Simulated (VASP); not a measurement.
# Al14WO24 (a cell with a defect) in VASP: single point with PBE

Aim: the single point of Al14WO24 (a cell with a defect) with PBE.

Everything below comes from runs of VASP 6.6.1. Logs are shortened: lines on timing, memory, paths and dates and some standing lists are left out, and cuts for length are marked.

## 1. The cell of the first run

The cell holds a defect, 39 atoms: a = 5.181 Å, b = 10.361 Å, c = 10.361 Å, α = 55.29°, β = 55.29°, γ = 55.29°.

## 2. Single point, PBE

INCAR reads:

```
PREC = Accurate ; ENCUT = 1000
EDIFF = 1E-6 ; ISMEAR = -1
SIGMA = 0.01 ; LREAL = Auto
LASPH = T ; NELM = 120
ALGO = Normal ; ISIF = 2
LWAVE = F ; LCHARG = F
GGA = PE ; NBANDS = 125
GGA_COMPAT = F
```

KPOINTS reads:

```
regular mesh
0
Gamma
  1 1 1
```

POSCAR reads:

```
Al14WO24
1.0
    2.4039417622      1.3879164235      4.3742070937
   -4.8078835245      2.7758328471      8.7484141875
    0.0000000000     -5.5516656942      8.7484141875
W Al O
1 14 24
Direct
    0.6446569744      0.3374384034      0.3362500093
    0.1530908814      0.0781423915      0.0705730875
    0.3789283642      0.1696808999      0.1690576231
    0.6408953632      0.3301012937      0.8156638629
    0.8542331994      0.4266486045      0.9188261022
    0.1487929131      0.0743904541      0.5742904698
    0.3407936943      0.1686307444      0.6890552877
    0.6467873679      0.8155903291      0.3272743496
    0.8477824704      0.9225933701      0.4276793236
    0.1285673293      0.5750603149      0.0856114405
    0.3222601570      0.7004637936      0.1649990744
    0.6569949637      0.8220961688      0.8201966460
    0.8551247739      0.9247141358      0.9253488846
    0.1683898892      0.5729629090      0.5751880654
    0.3614952104      0.6712977894      0.6795042012
    0.4393451615      0.0302562018      0.3754711616
    0.9421504537      0.1270659954      0.2795541485
    0.0755751430      0.3671067805      0.2116485112
    0.7602695868      0.2219600287      0.0233076124
    0.2860042317      0.2668373758      0.4669930654
    0.5666398428      0.4647593719      0.1258092113
    0.4475162456      0.0263754649      0.8768717220
    0.9444320211      0.1266215895      0.7752669542
    0.0586384641      0.3754300672      0.7173615717
    0.7447895752      0.2102456008      0.5378567936
    0.2515480464      0.2763111307      0.9706237091
    0.5276523781      0.4801697868      0.6362984575
    0.4203479689      0.5430768036      0.3654393490
    0.9575954933      0.6423669270      0.2579148718
    0.0496097655      0.8873831476      0.2194917911
    0.7431074084      0.7225621495      0.0289315755
    0.2450377228      0.7814219913      0.4716184067
    0.5577002633      0.9738462286      0.1238981791
    0.4378824644      0.5287236195      0.8832306867
    0.9325917216      0.6262188821      0.7813531813
    0.0570484365      0.8744723299      0.7218016224
    0.7564676000      0.7220510056      0.5264055880
    0.2569264966      0.7844679708      0.9631842907
    0.5540531552      0.9706959969      0.6260514019
```

Potentials or basis: VASP PAW PBE potentials, release 64 (W_sv, Al, O_h).

On the command line:

```console
$ cat potpaw_PBE.64/W_sv/POTCAR potpaw_PBE.64/Al/POTCAR potpaw_PBE.64/O_h/POTCAR > POTCAR
$ mpirun -np 1 vasp_gam > vasp.out
```

OUTCAR:

```text
PREC = Accurate
   ENCUT = 1000
   EDIFF = 1E-6
   ISMEAR = -1
   LREAL = Auto
   LASPH = T
   NELM = 120
   ISIF = 2
   GGA = PE

 ion  position               nearest neighbor table
   1  0.645  0.337  0.336-  20 1.84  28 1.87  25 1.92  21 1.94  18 1.95  17 2.02   7 2.86  11 2.95
                             3 2.98  14 3.35  10 3.38
   2  0.153  0.078  0.071-  30 1.83  22 1.86  19 1.86  26 1.93  33 1.98  17 2.02   3 2.65   5 2.80
                            13 2.82   9 2.87  11 3.12   7 3.15   3 3.18
   3  0.379  0.170  0.169-  19 1.83  18 1.85  16 1.87  33 1.91  26 2.00  17 2.06   2 2.65   4 2.83
                             8 2.83   1 2.98   2 3.18   6 3.31  10 3.32
   4  0.641  0.330  0.816-  27 1.77  26 1.88  23 1.89  24 2.01  34 2.04  19 2.06   5 2.68  15 2.72
                             7 2.80   3 2.83   5 3.22  13 3.30
   5  0.854  0.427  0.919-  35 1.85  26 1.90  21 1.91  34 1.94  24 1.97  19 1.97   4 2.68  14 2.77
                             2 2.80  10 2.92   4 3.22  12 3.25
   6  0.149  0.074  0.574-  25 1.86  16 1.86  36 1.88  23 1.97  20 1.98  39 1.98   7 2.67   9 2.80
                            13 2.81  15 3.28   7 3.30   3 3.31
   7  0.341  0.169  0.689-  22 1.82  24 1.86  25 1.88  23 1.92  39 1.99  20 2.04   6 2.67  12 2.78
                             4 2.80   1 2.86   2 3.15   6 3.30  14 3.32
   8  0.647  0.816  0.327-  29 1.79  32 1.84  33 1.91  37 1.99  16 2.07  30 2.08   9 2.69  11 2.71
                            15 2.81   3 2.83   9 3.26  13 3.27
   9  0.848  0.923  0.428-  32 1.86  39 1.88  17 1.92  37 1.93  30 1.94  16 1.99   8 2.69   6 2.80
                            14 2.82   2 2.87  12 3.22   8 3.26
  10  0.129  0.575  0.086-  29 1.84  18 1.87  31 1.87  34 1.91  21 2.05  38 2.08  11 2.65  13 2.81
                             5 2.92  11 3.31  15 3.31   3 3.32   1 3.38
  11  0.322  0.700  0.165-  30 1.81  29 1.85  31 1.87  28 1.91  38 1.91  21 2.18  10 2.65   8 2.71
                            12 2.77   1 2.95   2 3.12  10 3.31  13 3.36
  12  0.657  0.822  0.820-  35 1.82  38 1.85  39 1.86  36 1.97  31 1.99  22 2.02  13 2.68  11 2.77
                             7 2.78  15 2.82   9 3.22   5 3.25  13 3.27
  13  0.855  0.925  0.925-  38 1.85  33 1.89  23 1.89  22 1.97  36 1.98  31 2.00  12 2.68  10 2.81
                             6 2.81   2 2.82   8 3.27  12 3.27   4 3.30  11 3.36
  14  0.168  0.573  0.575-  27 1.84  28 1.90  24 1.90  37 1.94  32 1.96  35 1.99  15 2.62   5 2.77
                             9 2.82  15 3.31   7 3.32   1 3.35
  15  0.361  0.671  0.680-  27 1.87  34 1.88  37 1.89  36 1.90  32 2.05  35 2.05  14 2.62   4 2.72
                             8 2.81  12 2.82   6 3.28  14 3.31  10 3.31
  16  0.439  0.030  0.375-   6 1.86   3 1.87   9 1.99   8 2.07
  17  0.942  0.127  0.280-   9 1.92   2 2.02   1 2.02   3 2.06
  18  0.076  0.367  0.212-   3 1.85  10 1.87   1 1.95
  19  0.760  0.222  0.023-   3 1.83   2 1.86   5 1.97   4 2.06
  20  0.286  0.267  0.467-   1 1.84   6 1.98   7 2.04
  21  0.567  0.465  0.126-   5 1.91   1 1.94  10 2.05  11 2.18
  22  0.448  0.026  0.877-   7 1.82   2 1.86  13 1.97  12 2.02
  23  0.944  0.127  0.775-   4 1.89  13 1.89   7 1.92   6 1.97
  24  0.059  0.375  0.717-   7 1.86  14 1.90   5 1.97   4 2.01
  25  0.745  0.210  0.538-   6 1.86   7 1.88   1 1.92
  26  0.252  0.276  0.971-   4 1.88   5 1.90   2 1.93   3 2.00
  27  0.528  0.480  0.636-   4 1.77  14 1.84  15 1.87
  28  0.420  0.543  0.365-   1 1.87  14 1.90  11 1.91
  29  0.958  0.642  0.258-   8 1.79  10 1.84  11 1.85
  30  0.050  0.887  0.219-  11 1.81   2 1.83   9 1.94   8 2.08
  31  0.743  0.723  0.029-  11 1.87  10 1.87  12 1.99  13 2.00
  32  0.245  0.781  0.472-   8 1.84   9 1.86  14 1.96  15 2.05
  33  0.558  0.974  0.124-  13 1.89   3 1.91   8 1.91   2 1.98
  34  0.438  0.529  0.883-  15 1.88  10 1.91   5 1.94   4 2.04
  35  0.933  0.626  0.781-  12 1.82   5 1.85  14 1.99  15 2.05
  36  0.057  0.874  0.722-   6 1.88  15 1.90  12 1.97  13 1.98
  37  0.756  0.722  0.526-  15 1.89   9 1.93  14 1.94   8 1.99
  38  0.257  0.784  0.963-  12 1.85  13 1.85  11 1.91  10 2.08
  39  0.554  0.971  0.626-  12 1.86   9 1.88   6 1.98   7 1.99

  LATTYP: Found a base centered monoclinic cell.
 ALAT       =    14.1357249094
 B/A-ratio  =     0.6802457681
 C/A-ratio  =     0.3664920514
 COS(beta)  =    -0.1016821369

  Lattice vectors:

 A1 = (   7.2118252867,  -1.3879164236,  -4.3742070938)
 A2 = (   2.4039417622,   6.9395821177,  -4.3742070938)
 A3 = (   2.4039417622,   1.3879164235,   4.3742070937)

Analysis of symmetry for initial positions (statically):
=====================================================================
 Subroutine PRICEL returns:
 Original cell was already a primitive cell.

 Routine SETGRP: Setting up the symmetry group for a
 base centered monoclinic supercell.

 Subroutine GETGRP returns: Found  1 space group operations
 (whereof  1 operations were pure point group operations)
 out of a pool of  4 trial point group operations.

The static configuration has the point symmetry C_1 .

Analysis of symmetry for dynamics (positions and initial velocities):
[... 122 lines left out ...]
 Generating k-lattice:

  Cartesian coordinates                     Fractional coordinates (reciprocal lattice)
     0.207991728  0.120084080  0.076204287     1.000000000  0.000000000  0.000000000
    -0.103995864  0.060042040  0.038102144     0.000000000  1.000000000 -0.000000000
    -0.000000000 -0.120084080  0.038102144    -0.000000000 -0.000000000  1.000000000

  Length of vectors
     0.251967931  0.125983966  0.125983966

  Shift w.r.t. Gamma in fractional coordinates (k-lattice)
     0.000000000  0.000000000  0.000000000

 Subroutine IBZKPT returns following result:
 ===========================================

 Found      1 irreducible k-points:

 Following reciprocal coordinates:
            Coordinates               Weight
  0.000000  0.000000  0.000000      1.000000
   k-points           NKPTS =      1   k-points in BZ     NKDIM =      1   number of bands    NBANDS=    125
   number of dos      NEDOS =    301   number of ions     NIONS =     39
   total plane-waves  NPLWV = 629856
   dimension x,y,z NGX =    54 NGY =  108 NGZ =  108
   dimension x,y,z NGXF=   108 NGYF=  216 NGZF=  216
   ions per type =               1  14  24
   NGX,Y,Z   is equivalent  to a cutoff of  17.33, 17.33, 17.33 a.u.
   NGXF,Y,Z  is equivalent  to a cutoff of  34.66, 34.66, 34.66 a.u.
 SYSTEM =  unknown system
   PREC   = accura    normal or accurate (medium, high low for compatibility)
   ISTART =      0    job   : 0-new  1-cont  2-samecut
   ICHARG =      2    charge: 1-file 2-atom 10-const
   ISPIN  =      1    spin polarized calculation?
   LNONCOLLINEAR =      F non collinear calculations
   LSORBIT =      F    spin-orbit coupling
   LASPH  =      T    aspherical Exc in radial PAW
   ENCUT  = 1000.0 eV  73.50 Ry    8.57 a.u.  13.36 26.72 26.72*2*pi/ulx,y,z
   NELM   =    120;   NELMIN=  2; NELMDL= -5     # of ELM steps
   EDIFF  = 0.1E-05   stopping-criterion for ELM
   LREAL  =      T    real-space projection
   EDIFFG = 0.1E-04   stopping-criterion for IOM
   NSW    =      0    number of steps for IOM
   IBRION =     -1    ionic relax: 0-MD 1-quasi-New 2-CG
   NFREE  =      0    steps in history (QN), initial steepest desc. (CG)
   ISIF   =      2    stress and relaxation
   ISYM   =      2    0-nonsym 1-usesym 2-fastsym
   POTIM  = 0.5000    time-step for ionic-motion
   TEBEG  =    0.0;   TEEND  =   0.0 temperature during run
   PSTRESS=    0.0 pullay stress
   NELECT =     200.0000    total number of electrons
   NUPDOWN=      -1.0000    fix difference up-down
   EMIN   =  10.00;   EMAX   =-10.00  energy-range for DOS
   EFERMI =   0.00;   METHOD = LEGACY
   ISMEAR =    -1;   SIGMA  =   0.01  broadening in eV -4-tet -1-fermi 0-gaus
   EFERMI_NEDOS =   21; number of points for ismear=-14 and -15
   IALGO  =     38    algorithm
   IMIX   =      4    mixing-type and parameters
     AMIX     =   0.40;   BMIX     =  1.00
     AMIX_MAG =   1.60;   BMIX_MAG =  1.00
  volume/ion in A,a.u.               =       8.98        60.61
  Fermi-wavevector in a.u.,A,eV,Ry     =   1.358164  2.566558 25.097435  1.844609
  Thomas-Fermi vector in A             =   2.485021
   LORBIT       =      0    0 simple, 1 ext, 2 COOP (PROOUT), +10 PAW based schemes
   GGA     = PE    functional components
   LHFCALC =     F    Hartree Fock is set to
   AEXX    =    0.0000 exact exchange contribution
   IVDW    =     0    specifies the selected vdW correction
   LEPSILON=     F    determine dielectric tensor
   LRPA    =     F    only Hartree local field effects (RPA)
 non-spin polarized calculation
  energy-cutoff  :     1000.00
  volume of cell :      350.27
 maximum number of plane-waves:     12551
 NGX is ok and might be reduce to    54

 number of electron     200.0000000 magnetization

 Free energy of the ion-electron system (eV)
  ---------------------------------------------------
  ext. energy  EPLUGINS =         0.00000000
  ---------------------------------------------------
  free energy    TOTEN  =      -293.84755282 eV

  energy without entropy =     -293.84755282  energy(sigma->0) =     -293.84755282

 E-fermi :   7.3938     XC(G=0): -11.4909

 val. band max:        6.8963917530   @ k =   0.0000   0.0000   0.0000
 cond. band min:       8.9930277340   @ k =   0.0000   0.0000   0.0000
 fundamental gap:      2.0966359810
 Fermi energy:         7.3937902748

 k-point     1 :       0.0000    0.0000    0.0000
  band No.  band energies     occupation
      1     -68.7050      2.00000
      2     -33.0271      2.00000
      3     -32.9254      2.00000
      4     -32.8832      2.00000
      5     -13.0685      2.00000
      6     -12.1176      2.00000
[... 104 lines left out ...]
    111      15.4819      0.00000
    112      15.5406      0.00000
 [bands above 112 left out]

------------------------ aborting loop because EDIFF is reached ----------------------------------------

  FORCE on cell =-STRESS in cart. coord.  units (eV):
  Direction    XX          YY          ZZ          XY          YZ          ZX
  --------------------------------------------------------------------------------------
  -------------------------------------------------------------------------------------
  Total        9.6221091     15.4406646     11.4026850     -4.6526253      0.1518520     -0.1244295
  in kB       44.0132078     70.6282968     52.1578729    -21.2819207      0.6945974     -0.5691625
  external PRESSURE =      55.5997925 kB  Pullay stress =       0.0000000 kB

 VOLUME and BASIS-vectors are now :
 -----------------------------------------------------------------------------
  energy-cutoff  :     1000.00
  volume of cell :      350.27
      direct lattice vectors                 reciprocal lattice vectors
     2.403941762  1.387916424  4.374207094     0.207991728  0.120084080  0.076204287
    -4.807883525  2.775832847  8.748414187    -0.103995864  0.060042040  0.038102144
     0.000000000 -5.551665694  8.748414187    -0.000000000 -0.120084080  0.038102144

 POSITION                                       TOTAL-FORCE (eV/Angst)
 -----------------------------------------------------------------------------------
     -0.07265     -0.03535      8.71357        -0.153587     -0.004685     -0.438157
     -0.00768      0.03759      1.97068        -0.090824      0.056512     -0.032301
      0.09512      0.05838      4.62094        -0.043302      0.143919      0.045470
     -0.04641     -2.72248     12.82704         0.005505     -0.069587     -0.010554
      0.00225     -2.73111     15.50736         0.065329     -0.023288      0.009186
      0.00003     -2.77526      6.32578         0.012425     -0.019442      0.034886
[... 31 lines left out ...]
     -3.15399     -2.81313     16.41304        -0.397502      0.623425      0.025728
     -3.33508     -0.01216     16.39255        -0.198894      0.389108     -0.061092
 -----------------------------------------------------------------------------------
    total drift:                               -0.000925      0.012759      0.013642

  FREE ENERGIE OF THE ION-ELECTRON SYSTEM (eV)
  ---------------------------------------------------
  free  energy   TOTEN  =      -293.8475528175 eV

  energy  without entropy=     -293.8475528175  energy(sigma->0) =     -293.84755282
```

Run time: 5.4 min. Hardware: 1 thread of AMD EPYC 7R13 (Zen 3), shared host; peak memory 1.1 GiB.

What came out:

| Property | Result |
| --- | --- |
| Free energy | -293.8476 eV |
| Pressure | 5.6 GPa |
| Largest force | 0.827 eV/Å |
| Band gap on the k mesh | 2.10 eV |

Forces on the atoms (eV/Å):
```
W   -0.154 -0.005 -0.438
Al  -0.091  0.057 -0.032
Al  -0.043  0.144  0.045
Al   0.006 -0.070 -0.011
Al   0.065 -0.023  0.009
Al   0.012 -0.019  0.035
Al  -0.063  0.008 -0.013
Al  -0.016 -0.134 -0.030
Al   0.107 -0.030  0.063
Al  -0.103  0.068 -0.118
Al   0.007  0.086  0.103
Al   0.002 -0.049 -0.044
Al   0.073 -0.024  0.063
Al  -0.048  0.010 -0.002
Al   0.052  0.070  0.029
O    0.099 -0.374  0.071
O   -0.111  0.332 -0.036
O    0.411 -0.284  0.016
O    0.396 -0.726  0.018
O   -0.007  0.378  0.217
O   -0.133  0.295  0.032
O    0.204 -0.347  0.040
O   -0.180  0.314  0.037
O    0.298 -0.385 -0.075
O    0.183 -0.372  0.026
O   -0.372  0.656 -0.031
O   -0.407  0.405  0.030
O   -0.067 -0.193  0.102
O   -0.056  0.142  0.001
O    0.225 -0.422 -0.021
O    0.368 -0.655  0.002
O   -0.406  0.671  0.015
O   -0.232  0.446 -0.052
O    0.197 -0.312  0.035
O   -0.202  0.353  0.021
O    0.237 -0.390 -0.045
O    0.343 -0.635 -0.026
O   -0.398  0.623  0.026
O   -0.199  0.389 -0.061
```

Stress tensor (GPa, compression positive):
```
 4.40 -2.13 -0.06
-2.13  7.06  0.07
-0.06  0.07  5.22
```

Levels at points of the mesh, in eV from the valence-band top:
```tsv
k point	band 97	band 98	band 99	band 100	band 101	band 102	band 103	band 104
(0.00, 0.00, 0.00)	-0.93	-0.81	-0.43	0.00	2.10	2.40	2.69	5.27
```

Caveat: the k points lie up to 1.22 Å⁻¹ apart; spin-orbit coupling is left out, which moves the levels of the heavy elements.
